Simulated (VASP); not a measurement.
# HfS4 (P1) in VASP: further runs

Runs on HfS4. Level: PBE. Tasks: single point.

Program: VASP 6.6.1. These are calculated values, not measurements. Logs are shortened: lines on timing, memory, paths and dates and some standing lists are left out, and cuts for length are marked.

### Step 1. The cell of the first run

The typed cell holds 10 atoms: a = 5.784 Å, b = 5.784 Å, c = 6.045 Å, α = 90.00°, β = 90.00°, γ = 90.00°.

### Step 2. Single point, PBE

The input, INCAR:

```
ALGO = Normal
EDIFF = 1E-6
ENCUT = 400
GGA = PE
GGA_COMPAT = False
ISIF = 2
ISMEAR = 1
ISYM = 0
LASPH = True
LCHARG = False
LREAL = False
LWAVE = False
NBANDS = 45
NELM = 120
PREC = Accurate
SIGMA = 0.15
```

The input, KPOINTS:

```
k-points
0
Gamma
  3 3 3
```

The input, POSCAR:

```
HfS4
1.0
    5.7835760000      0.0000000000      0.0000000000
    0.0000000000      5.7835760000      0.0000000000
    0.0000000000      0.0000000000      6.0454970000
Hf S
2 8
Direct
    0.0115496018     -0.0113647681      0.2242333426
   -0.0060699470      0.0037160400      0.7251218552
    0.1082655437      0.3597825982      0.0068692450
    0.6319501983      0.1168125049      0.0190384678
    0.8587354951      0.6907632925     -0.0089395462
    0.3874196518      0.8611793119     -0.0408064052
    0.9030103521      0.3323590803      0.4830418409
    0.3671119736      0.1356105634      0.5162884044
    0.1518596799      0.6832589388      0.4676747007
    0.6324908672      0.8806184962      0.5004979739
```

Potentials or basis: VASP PAW PBE potentials, release 64 (Hf_pv, S).

Started as:

```
$ cat potpaw_PBE.64/Hf_pv/POTCAR potpaw_PBE.64/S/POTCAR > POTCAR
$ mpirun -np 1 vasp_std > vasp.out
```

OUTCAR:

```text
EDIFF = 1E-6
   ENCUT = 400
   GGA = PE
   ISIF = 2
   ISMEAR = 1
   ISYM = 0
   LASPH = True
   LREAL = False
   NELM = 120
   PREC = Accurate

 ion  position               nearest neighbor table
   1  0.012  0.989  0.224-   5 2.40   9 2.44   3 2.58   7 2.61   4 2.63   6 2.80  10 2.83   8 2.84
                             2 3.02   2 3.03
   2  0.994  0.004  0.725-   7 2.46   5 2.54   9 2.59  10 2.59   8 2.61   3 2.75   6 2.80   4 2.82
                             1 3.02   1 3.03
   3  0.108  0.360  0.007-   5 2.40   1 2.58   2 2.75
   4  0.632  0.117  0.019-   6 2.08   1 2.63   2 2.82
   5  0.859  0.691  0.991-   1 2.40   3 2.40   2 2.54
   6  0.387  0.861  0.959-   4 2.08   1 2.80   2 2.80
   7  0.903  0.332  0.483-   2 2.46   9 2.49   1 2.61
   8  0.367  0.136  0.516-  10 2.13   2 2.61   1 2.84
   9  0.152  0.683  0.468-   1 2.44   7 2.49   2 2.59
  10  0.632  0.881  0.500-   8 2.13   2 2.59   1 2.83

IMPORTANT INFORMATION: All symmetrisations will be switched off!
NOSYMM: (Re-)initialisation of all symmetry stuff for point group C_1.

----------------------------------------------------------------------------------------

                                     Primitive cell

  volume of cell :     202.2204

  direct lattice vectors                    reciprocal lattice vectors
     5.783576000  0.000000000  0.000000000     0.172903408  0.000000000  0.000000000
     0.000000000  5.783576000  0.000000000     0.000000000  0.172903408  0.000000000
     0.000000000  0.000000000  6.045497000     0.000000000  0.000000000  0.165412372

  length of vectors
     5.783576000  5.783576000  6.045497000     0.172903408  0.172903408  0.165412372

  position of ions in fractional coordinates (direct lattice)
     0.011549602  0.988635232  0.224233343
     0.993930053  0.003716040  0.725121855
     0.108265544  0.359782598  0.006869245
     0.631950198  0.116812505  0.019038468
     0.858735495  0.690763293  0.991060454
     0.387419652  0.861179312  0.959193595
     0.903010352  0.332359080  0.483041841
     0.367111974  0.135610563  0.516288404
     0.151859680  0.683258939  0.467674701
     0.632490867  0.880618496  0.500497974

  ion indices of the primitive-cell ions
   primitive index   ion index
                 1           1
                 2           2
                 3           3
                 4           4
                 5           5
                 6           6
                 7           7
                 8           8
                 9           9
                10          10

----------------------------------------------------------------------------------------

 KPOINTS: k-points

Automatic generation of k-mesh.
 Grid dimensions read from file:
 generate k-points for:    3    3    3

 Generating k-lattice:

  Cartesian coordinates                     Fractional coordinates (reciprocal lattice)
     0.057634469  0.000000000  0.000000000     0.333333333  0.000000000  0.000000000
     0.000000000  0.057634469  0.000000000     0.000000000  0.333333333  0.000000000
     0.000000000  0.000000000  0.055137457     0.000000000  0.000000000  0.333333333

  Length of vectors
     0.057634469  0.057634469  0.055137457

  Shift w.r.t. Gamma in fractional coordinates (k-lattice)
     0.000000000  0.000000000  0.000000000

 Subroutine IBZKPT returns following result:
 ===========================================

 Found     14 irreducible k-points:

 Following reciprocal coordinates:
            Coordinates               Weight
  0.000000  0.000000  0.000000      1.000000
  0.333333  0.000000  0.000000      2.000000
  0.000000  0.333333  0.000000      2.000000
  0.333333  0.333333  0.000000      2.000000
 -0.333333  0.333333  0.000000      2.000000
  0.000000  0.000000  0.333333      2.000000
  0.333333  0.000000  0.333333      2.000000
  0.000000  0.333333  0.333333      2.000000
 -0.333333  0.000000  0.333333      2.000000
  0.000000 -0.333333  0.333333      2.000000
  0.333333  0.333333  0.333333      2.000000
 -0.333333  0.333333  0.333333      2.000000
 -0.333333 -0.333333  0.333333      2.000000
  0.333333 -0.333333  0.333333      2.000000
   k-points           NKPTS =     14   k-points in BZ     NKDIM =     14   number of bands    NBANDS=     45
   number of dos      NEDOS =    301   number of ions     NIONS =     10
   total plane-waves  NPLWV =  64000
   dimension x,y,z NGX =    40 NGY =   40 NGZ =   40
   dimension x,y,z NGXF=    80 NGYF=   80 NGZF=   80
   ions per type =               2   8
   NGX,Y,Z   is equivalent  to a cutoff of  11.50, 11.50, 11.00 a.u.
   NGXF,Y,Z  is equivalent  to a cutoff of  23.00, 23.00, 22.00 a.u.
 SYSTEM =  unknown system
   PREC   = accura    normal or accurate (medium, high low for compatibility)
   ISTART =      0    job   : 0-new  1-cont  2-samecut
   ICHARG =      2    charge: 1-file 2-atom 10-const
   ISPIN  =      1    spin polarized calculation?
   LNONCOLLINEAR =      F non collinear calculations
   LSORBIT =      F    spin-orbit coupling
   LASPH  =      T    aspherical Exc in radial PAW
   ENCUT  =  400.0 eV  29.40 Ry    5.42 a.u.   9.43  9.43  9.86*2*pi/ulx,y,z
   NELM   =    120;   NELMIN=  2; NELMDL= -5     # of ELM steps
   EDIFF  = 0.1E-05   stopping-criterion for ELM
   LREAL  =      F    real-space projection
   EDIFFG = 0.1E-04   stopping-criterion for IOM
   NSW    =      0    number of steps for IOM
   IBRION =     -1    ionic relax: 0-MD 1-quasi-New 2-CG
   NFREE  =      0    steps in history (QN), initial steepest desc. (CG)
   ISIF   =      2    stress and relaxation
   ISYM   =      0    0-nonsym 1-usesym 2-fastsym
   POTIM  = 0.5000    time-step for ionic-motion
   TEBEG  =    0.0;   TEEND  =   0.0 temperature during run
   PSTRESS=    0.0 pullay stress
   NELECT =      68.0000    total number of electrons
   NUPDOWN=      -1.0000    fix difference up-down
   EMIN   =  10.00;   EMAX   =-10.00  energy-range for DOS
   EFERMI =   0.00;   METHOD = LEGACY
   ISMEAR =     1;   SIGMA  =   0.15  broadening in eV -4-tet -1-fermi 0-gaus
   EFERMI_NEDOS =   21; number of points for ismear=-14 and -15
   IALGO  =     38    algorithm
   IMIX   =      4    mixing-type and parameters
     AMIX     =   0.40;   BMIX     =  1.00
     AMIX_MAG =   1.60;   BMIX_MAG =  1.00
  volume/ion in A,a.u.               =      20.22       136.47
  Fermi-wavevector in a.u.,A,eV,Ry     =   1.138421  2.151303 17.633178  1.296002
  Thomas-Fermi vector in A             =   2.275125
   LORBIT       =      0    0 simple, 1 ext, 2 COOP (PROOUT), +10 PAW based schemes
   GGA     = PE    functional components
   LHFCALC =     F    Hartree Fock is set to
   AEXX    =    0.0000 exact exchange contribution
   IVDW    =     0    specifies the selected vdW correction
   LEPSILON=     F    determine dielectric tensor
   LRPA    =     F    only Hartree local field effects (RPA)
 non-spin polarized calculation
 Methfessel and Paxton  Order N= 1 SIGMA  =   0.15
  energy-cutoff  :      400.00
  volume of cell :      202.22
 maximum number of plane-waves:      3703
 NGX is ok and might be reduce to    40
   NGX = 19   NGY = 19   NGZ = 19

 number of electron      67.9999997 magnetization

 Free energy of the ion-electron system (eV)
  ---------------------------------------------------
  ext. energy  EPLUGINS =         0.00000000
  ---------------------------------------------------
  free energy    TOTEN  =       -58.49008247 eV

  energy without entropy =      -58.48255213  energy(sigma->0) =      -58.48757236

 E-fermi :   4.5067     XC(G=0):  -9.8882

 val. band max:        4.4817781160   @ k =   0.0000   0.0000   0.3333
 cond. band min:       4.5178473804   @ k =   0.0000   0.3333   0.0000
 fundamental gap:      0.0360692644
 Fermi energy:         4.5066627768

 k-point     1 :       0.0000    0.0000    0.0000
  band No.  band energies     occupation
      1     -26.5736      2.00000
      2     -26.1458      2.00000
      3     -26.1405      2.00000
      4     -26.0439      2.00000
      5     -26.0188      2.00000
      6     -25.8558      2.00000
[... 37 lines left out ...]
     44       8.7074      0.00000
     45       8.9087      0.00000

 k-point     2 :       0.3333    0.0000    0.0000
  band No.  band energies     occupation
      1     -26.5734      2.00000
      2     -26.1458      2.00000
      3     -26.1414      2.00000
      4     -26.0442      2.00000
      5     -26.0188      2.00000
      6     -25.8558      2.00000
[... 37 lines left out ...]
     44       9.0423      0.00000
     45       9.3645      0.00000

 k-point     3 :       0.0000    0.3333    0.0000
  band No.  band energies     occupation
      1     -26.5734      2.00000
      2     -26.1465      2.00000
      3     -26.1405      2.00000
      4     -26.0439      2.00000
      5     -26.0192      2.00000
      6     -25.8558      2.00000
[... 37 lines left out ...]
     44       8.9015      0.00000
     45       9.1393      0.00000

 k-point     4 :       0.3333    0.3333    0.0000
  band No.  band energies     occupation
      1     -26.5732      2.00000
      2     -26.1465      2.00000
      3     -26.1414      2.00000
      4     -26.0442      2.00000
      5     -26.0192      2.00000
      6     -25.8558      2.00000
[... 421 lines left out ...]
     44       8.9202      0.00000
     45       9.2629      0.00000

 k-point    13 :      -0.3333   -0.3333    0.3333
  band No.  band energies     occupation
      1     -26.4059      2.00000
      2     -26.1282      2.00000
      3     -26.1190      2.00000
      4     -26.0790      2.00000
      5     -26.0430      2.00000
      6     -26.0222      2.00000
[... 37 lines left out ...]
     44       8.8049      0.00000
     45       9.0018      0.00000

 k-point    14 :       0.3333   -0.3333    0.3333
  band No.  band energies     occupation
      1     -26.4059      2.00000
      2     -26.1283      2.00000
      3     -26.1190      2.00000
      4     -26.0790      2.00000
      5     -26.0430      2.00000
      6     -26.0222      2.00000
[... 37 lines left out ...]
     44       8.8733      0.00000
     45       9.0399      0.00000

------------------------ aborting loop because EDIFF is reached ----------------------------------------

  FORCE on cell =-STRESS in cart. coord.  units (eV):
  Direction    XX          YY          ZZ          XY          YZ          ZX
  --------------------------------------------------------------------------------------
  -------------------------------------------------------------------------------------
  Total       -3.4113783     -3.6658302     16.6399804      1.1038647     -3.2655215      1.3728222
  in kB      -27.0281028    -29.0441064    131.8373571      8.7458400    -25.8724902     10.8767710
  external PRESSURE =      25.2550493 kB  Pullay stress =       0.0000000 kB

 VOLUME and BASIS-vectors are now :
 -----------------------------------------------------------------------------
  energy-cutoff  :      400.00
  volume of cell :      202.22
      direct lattice vectors                 reciprocal lattice vectors
     5.783576000  0.000000000  0.000000000     0.172903408  0.000000000  0.000000000
     0.000000000  5.783576000  0.000000000     0.000000000  0.172903408  0.000000000
     0.000000000  0.000000000  6.045497000     0.000000000  0.000000000  0.165412372

 POSITION                                       TOTAL-FORCE (eV/Angst)
 -----------------------------------------------------------------------------------
      0.06680      5.71785      1.35560         0.372239      1.680612      0.146365
      5.74847      0.02149      4.38372         0.709918      0.634173      0.328010
      0.62616      2.08083      0.04153        -0.079353      0.159284     -0.758601
      3.65493      0.67559      0.11510         0.460522      0.091502     -0.944287
      4.96656      3.99508      5.99145         0.229107     -2.513553     -0.170180
      2.24067      4.98070      5.79880        -1.467832      0.297619      1.144816
      5.22263      1.92222      2.92023        -0.241491      1.330879      0.000144
      2.12322      0.78431      3.12122        -0.022507     -0.378047     -0.954425
      0.87829      3.95168      2.82733        -0.585313     -1.567223      1.201526
      3.65806      5.09312      3.02576         0.624710      0.264756      0.006633
 -----------------------------------------------------------------------------------
    total drift:                                0.000140     -0.000549     -0.000004

  FREE ENERGIE OF THE ION-ELECTRON SYSTEM (eV)
  ---------------------------------------------------
  free  energy   TOTEN  =       -58.4900824743 eV

  energy  without entropy=      -58.4825521291  energy(sigma->0) =      -58.48757236
```

Run time: 1.8 min. Hardware: 1 thread of Intel Xeon 8481C, shared host; peak memory 0.26 GiB.

What came out:

- Free energy: -58.4901 eV
- Pressure: 2.5 GPa
- Largest force: 2.530 eV/Å
- Band gap on the k mesh: zero (bands 34 and 35 overlap by 0.28 eV)

Forces in eV/Å, atoms in the order of the input:
```
Hf   0.372  1.681  0.146
Hf   0.710  0.634  0.328
S   -0.079  0.159 -0.759
S    0.461  0.092 -0.944
S    0.229 -2.514 -0.170
S   -1.468  0.298  1.145
S   -0.241  1.331  0.000
S   -0.023 -0.378 -0.954
S   -0.585 -1.567  1.202
S    0.625  0.265  0.007
```

Stress tensor (GPa, compression positive):
```
-2.70  0.87  1.09
 0.87 -2.90 -2.59
 1.09 -2.59 13.18
```

Levels at points of the mesh, in eV from the Fermi level:
```tsv
k point	band 31	band 32	band 33	band 34	band 35	band 36	band 37	band 38
(0.00, 0.00, 0.00)	-0.94	-0.77	-0.62	0.29	0.41	1.36	1.70	2.66
```

Caveat: the k points lie up to 0.36 Å⁻¹ apart; spin-orbit coupling is left out, which moves the levels of the heavy elements; forces of over 1 eV/Å act on the atoms, so gaps and moduli don't describe the material at rest.

### Step 3. Single point, PBE

The input, INCAR:

```
  PREC = Accurate
  ENCUT = 400
  EDIFF = 1E-6
  ISMEAR = 1
  SIGMA = 0.15
  LREAL = False
  LASPH = True
  NELM = 120
  ALGO = Normal
  ISIF = 2
  LWAVE = False
  LCHARG = False
  GGA = PE
  NBANDS = 45
  ISYM = 0
  GGA_COMPAT = False
```

The input, KPOINTS:

```
regular mesh
0
Gamma
  3 3 3
```

The input, POSCAR:

```
HfS4
1.0
    5.7835760000      0.0000000000      0.0000000000
    0.0000000000      5.7835760000      0.0000000000
    0.0000000000      0.0000000000      6.0454970000
Hf S
2 8
Direct
    0.0182855728     -0.0174255513      0.2233657547
   -0.0055327361      0.0065869282      0.7296233875
    0.0910519720      0.3730155876      0.0066272467
    0.6170768742      0.1105523641      0.0176895299
    0.8796243016      0.6653580760     -0.0184701109
    0.3947498918      0.8625883018     -0.0490144979
    0.9271092833      0.3586834512      0.4702696900
    0.3843767247      0.1398290608      0.5102956796
    0.1614221029      0.6746068522      0.4565116813
    0.6228684468      0.8910371369      0.4829123230
```

Potentials or basis: VASP PAW PBE potentials, release 64 (Hf_pv, S).

Started as:

```
$ cat potpaw_PBE.64/Hf_pv/POTCAR potpaw_PBE.64/S/POTCAR > POTCAR
$ mpirun -np 1 vasp_std > vasp.out
```

OUTCAR:

```text
PREC = Accurate
   ENCUT = 400
   EDIFF = 1E-6
   ISMEAR = 1
   LREAL = False
   LASPH = True
   NELM = 120
   ISIF = 2
   GGA = PE
   ISYM = 0

 ion  position               nearest neighbor table
   1  0.018  0.983  0.223-   9 2.42   5 2.48   3 2.64   7 2.69   4 2.73   6 2.82  10 2.82   8 2.88
                             2 2.99   2 3.07
   2  0.994  0.007  0.730-   5 2.58   7 2.60  10 2.70   9 2.71   8 2.73   3 2.76   6 2.80   4 2.86
                             1 2.99   1 3.07
   3  0.091  0.373  0.007-   5 2.09   1 2.64   2 2.76
   4  0.617  0.111  0.018-   6 1.97   1 2.73   2 2.86
   5  0.880  0.665  0.982-   3 2.09   1 2.48   2 2.58
   6  0.395  0.863  0.951-   4 1.97   2 2.80   1 2.82
   7  0.927  0.359  0.470-   9 2.28   2 2.60   1 2.69
   8  0.384  0.140  0.510-  10 2.00   2 2.73   1 2.88
   9  0.161  0.675  0.457-   7 2.28   1 2.42   2 2.71
  10  0.623  0.891  0.483-   8 2.00   2 2.70   1 2.82

IMPORTANT INFORMATION: All symmetrisations will be switched off!
NOSYMM: (Re-)initialisation of all symmetry stuff for point group C_1.

[... 156 lines left out ...]
  band No.  band energies     occupation
      1     -26.6464      2.00000
      2     -26.3484      2.00000
      3     -26.3398      2.00000
      4     -26.1824      2.00000
      5     -26.1631      2.00000
      6     -25.9515      2.00000
[... 661 lines left out ...]
     44       8.7518      0.00000
     45       8.9718      0.00000

------------------------ aborting loop because EDIFF is reached ----------------------------------------

  FORCE on cell =-STRESS in cart. coord.  units (eV):
  Direction    XX          YY          ZZ          XY          YZ          ZX
  --------------------------------------------------------------------------------------
  -------------------------------------------------------------------------------------
  Total       -2.5425512     -2.5228911     12.8163761     -0.1243162     -3.8390991      0.8924322
  in kB      -20.1444490    -19.9886829    101.5432180     -0.9849480    -30.4169035      7.0706756
  external PRESSURE =      20.4700287 kB  Pullay stress =       0.0000000 kB

 VOLUME and BASIS-vectors are now :
 -----------------------------------------------------------------------------
  energy-cutoff  :      400.00
  volume of cell :      202.22
      direct lattice vectors                 reciprocal lattice vectors
     5.783576000  0.000000000  0.000000000     0.172903408  0.000000000  0.000000000
     0.000000000  5.783576000  0.000000000     0.000000000  0.172903408  0.000000000
     0.000000000  0.000000000  6.045497000     0.000000000  0.000000000  0.165412372

 POSITION                                       TOTAL-FORCE (eV/Angst)
 -----------------------------------------------------------------------------------
      0.10576      5.68279      1.35036        -0.327512      1.854211      0.278120
      5.75158      0.03810      4.41094         0.525780      0.907965     -0.626917
      0.52661      2.15736      0.04007         1.111807     -0.783762     -1.246433
      3.56891      0.63939      0.10694         2.036281      1.155533     -0.911709
      5.08737      3.84815      5.93384        -0.622372     -0.928259      0.005133
      2.28307      4.98885      5.74918        -2.452404     -0.756563      0.878374
      5.36201      2.07447      2.84301        -0.547117      0.342538      0.497607
      2.22307      0.80871      3.08499        -1.424851      0.476017     -0.921980
      0.93360      3.90164      2.75984        -0.617884     -1.474588      1.529950
      3.60241      5.15338      2.91944         2.318272     -0.793092      0.517856
 -----------------------------------------------------------------------------------
    total drift:                                0.000105      0.000250      0.000360

  FREE ENERGIE OF THE ION-ELECTRON SYSTEM (eV)
  ---------------------------------------------------
  free  energy   TOTEN  =       -58.2545914200 eV

  energy  without entropy=      -58.2477912718  energy(sigma->0) =      -58.25232470
```

stdout:

```text
POSCAR found type information on POSCAR HfS
 POSCAR found :  2 types and      10 ions
 scaLAPACK will be used
 LDA part: xc-table for (Slater+PW92), standard interpolation
 POSCAR, INCAR and KPOINTS ok, starting setup
 FFT: planning ... GRIDC
 FFT: planning ... GRID_SOFT
 FFT: planning ... GRID
 WAVECAR not read
 entering main loop
```

Run time: 1.9 min. Hardware: 1 thread of Intel Xeon 8481C, shared host; peak memory 0.26 GiB.

What came out:

| Property | Result |
| --- | --- |
| Free energy | -58.2546 eV |
| Pressure | 2.0 GPa |
| Largest force | 2.713 eV/Å |
| Band gap on the k mesh | zero (bands 34 and 35 overlap by 0.20 eV) |

Forces on the atoms (eV/Å):
```
Hf  -0.328  1.854  0.278
Hf   0.526  0.908 -0.627
S    1.112 -0.784 -1.246
S    2.036  1.156 -0.912
S   -0.622 -0.928  0.005
S   -2.452 -0.757  0.878
S   -0.547  0.343  0.498
S   -1.425  0.476 -0.922
S   -0.618 -1.475  1.530
S    2.318 -0.793  0.518
```

Caveat: the k points lie up to 0.36 Å⁻¹ apart; spin-orbit coupling is left out, which moves the levels of the heavy elements; forces of over 1 eV/Å act on the atoms, so gaps and moduli don't describe the material at rest.

The gap in the log of VASP goes by the Fermi energy; the results here count the filled bands.